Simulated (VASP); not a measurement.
Write the native input for VASP 6.6.1 that does the following.

| Property | Result |
| --- | --- |
| Task | electric field gradients |
| Functional | PBE |
| Potentials or basis | VASP PAW PBE potentials, release 64 (Cs_sv) |
| Cutoff | 520 eV |
| k mesh | 12 × 12 × 6 |
| Occupations | fermi-dirac, width 0.05 eV |
| Spin | no spin polarisation |
| Dipole correction | no |
| Further INCAR settings | ALGO = Normal; EDIFF = 1e-08; NBANDS = 16 |

The structure of Cs lies in POSCAR:

```
Cs
1.0
    5.4295178991      0.0000000000      0.0000000000
   -2.7147589495      4.7021004309      0.0000000000
    0.0000000000      0.0000000000      8.7876169619
Cs
2
Direct
    0.3333333333      0.6666666667      0.2500000000
    0.6666666667      0.3333333333      0.7500000000
```

This isn't the form of Cs at room conditions, which is bcc.

These files were run (other wordings do the same):

INCAR

```
SYSTEM = Cs
PREC = Accurate
ENCUT = 520
EDIFF = 1E-8
ISMEAR = -1
SIGMA = 0.05
LREAL = .False.
LASPH = .True.
NELM = 80
ALGO = Normal
ISIF = 2
LWAVE = .False.
LCHARG = .False.
GGA = PE
LEFG = .True.
NBANDS = 16
```

KPOINTS

```
Automatic mesh
0
Gamma
  12 12 6
  0 0 0
```

Potentials or basis: VASP PAW PBE potentials, release 64 (Cs_sv).

The run is started by

```console
$ cat potpaw_PBE.64/Cs_sv/POTCAR > POTCAR
$ mpirun -np 1 vasp_std > vasp.out
```

Results of the run:

```json
{
  "Pressure": "0.1 GPa",
  "Band gap on the k mesh": "zero (bands 9 and 10 overlap by 1.86 eV)",
  "Largest electric field gradient by atom": "Cs +0.7 V/Å²"
}
```

Caveat: without QUAD_EFG the Cq values of the log hold for a quadrupole moment of 1 mb, not for the nuclei; spin-orbit coupling is left out, which moves the levels of the heavy elements.

Run time: 7.5 min on 1 thread of Intel Xeon 8259CL, with other jobs on the host, peak memory 0.46 GiB.
